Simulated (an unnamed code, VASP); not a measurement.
## One calculation of Ca2YRhC6N6, two programs

```
Ca Y Rh C N
1.0
     0.00000    5.65816    5.65816
     5.65816    0.00000    5.65816
     5.65816    5.65816    0.00000
Ca Y Rh C N
2 1 1 6 6
Direct
  0.25000 0.25000 0.25000
  0.75000 0.75000 0.75000
  0.00000 0.00000 0.00000
  0.50000 0.50000 0.50000
  0.77827 0.22173 0.22173
  0.22173 0.77827 0.22173
  0.22173 0.22173 0.77827
  0.22173 0.77827 0.77827
  0.77827 0.22173 0.77827
  0.77827 0.77827 0.22173
  0.67434 0.32566 0.32566
  0.32566 0.67434 0.32566
  0.32566 0.32566 0.67434
  0.32566 0.67434 0.67434
  0.67434 0.32566 0.67434
  0.67434 0.67434 0.32566
```

Alike in both runs: functional PBE; k mesh 6 × 6 × 6; occupations gaussian, width 0.1 eV; no spin polarisation.

The unnamed code relaxed the structure, and its values are those at the end. VASP's run is a single point on that final structure, the one shown.

|  | VASP | unnamed code |
| --- | --- | --- |
| version | VASP 6.6.1 | unnamed code |
| potentials or method | VASP PAW PBE potentials, release 64 (Ca_sv, Y_sv, Rh_pv, C, N) | scalar-relativistic, plane waves, PAW |
| plane-wave cutoff (eV) | 520 | 420 |
| valence electrons in the cell | 100 | 102 |

```tsv
	VASP	unnamed code	unnamed code less VASP
gap on the k mesh at the Fermi level (eV)	none	none	-
pressure (GPa)	0.2	0.0	-0.21
rms of the force components (eV/Å)	0.183	0.003	-0.1804
```

A gap of «none» marks a metal or a gap that the smearing closes. One of these differences is far larger than is usual between the two programs; its cause wasn't traced. With one functional, cell and mesh, what is left measures potentials, basis and numerics. VASP's potentials hold 100 valence electrons a cell and the unnamed code's 102, so a difference there can come from the potentials and not from the codes.

Noted on VASP's run: the standard files for N, O and F lose accuracy on very short bonds.

Run times:

|  | unnamed code | VASP |
| --- | --- | --- |
| wall time | 85 s | not given |
| run on | 1 thread | 1 core |
| processor | Intel Xeon Platinum 8488C (Sapphire Rapids) | Intel Xeon Platinum 8488C (Sapphire Rapids) |
| launch command | `dft run input.yaml --threads 1 --pin off --max-ram 2560MiB --backend cpu --events-out ev --progress --plain --runs-dir out` | `mpirun -np 1 vasp_std > vasp.out` |

Each run was timed once on a shared host, so it is rough. The unnamed code's time covers its whole relaxation, of 4 steps. The unnamed code was a development build.
